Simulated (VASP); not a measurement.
Write the native input for VASP 6.6.1 that does the following.

```
Task                   : single point
Functional             : PBE
Potentials or basis    : VASP PAW PBE potentials, release 64 (Ta_pv, Ru_pv)
Cutoff                 : 520 eV
k mesh                 : 12 × 12 × 8
Occupations            : gaussian, width 0.1 eV
Spin                   : no spin polarisation
Dipole correction      : no
Further INCAR settings : ALGO = Fast; EDIFF = 1e-06; NBANDS = 48
```

The structure of TaRu2 lies in POSCAR:

```
TaRu2
1.0
    4.8949878353      0.0000000000      0.0000000000
   -2.4474939176      4.2391838166      0.0000000000
    0.0000000000      0.0000000000      4.4030817327
Ta Ru
2 4
Direct
    0.3333333333      0.6666666667      0.0000000000
    0.6666666667      0.3333333333      0.0000000000
    0.0000000000      0.0000000000      0.0000000000
    0.6756886480      0.6756886480      0.5000000000
    0.3243113520      0.0000000000      0.5000000000
    0.0000000000      0.3243113520      0.5000000000
```

The input as run:

INCAR

```
PREC = Accurate ; ENCUT = 520
EDIFF = 1E-6 ; ISMEAR = 0
SIGMA = 0.1 ; LREAL = False
LASPH = True ; NELM = 60
ALGO = Fast ; ISIF = 2
LWAVE = False ; LCHARG = True
GGA = PE ; LELF = True
LVHAR = True ; NBANDS = 48
```

KPOINTS

```
Automatic mesh
0
Gamma
  12 12 8
```

Potentials or basis: VASP PAW PBE potentials, release 64 (Ta_pv, Ru_pv).

Run with:

```bash
$ cat potpaw_PBE.64/Ta_pv/POTCAR potpaw_PBE.64/Ru_pv/POTCAR > POTCAR
$ mpirun -np 1 vasp_std > vasp.out
```

Results of the run:

| Quantity | Value |
| --- | --- |
| Pressure | 0.0 GPa |
| Largest force | 0.004 eV/Å |
| Band gap on the k mesh | zero (bands 39 and 40 overlap by 0.40 eV) |

Caveat: spin-orbit coupling is left out, which moves the levels of the heavy elements.

Run time: 12 min on 1 thread of Oxide Virtual Turin-like Processor, on a shared host, peak memory 0.4 GiB.
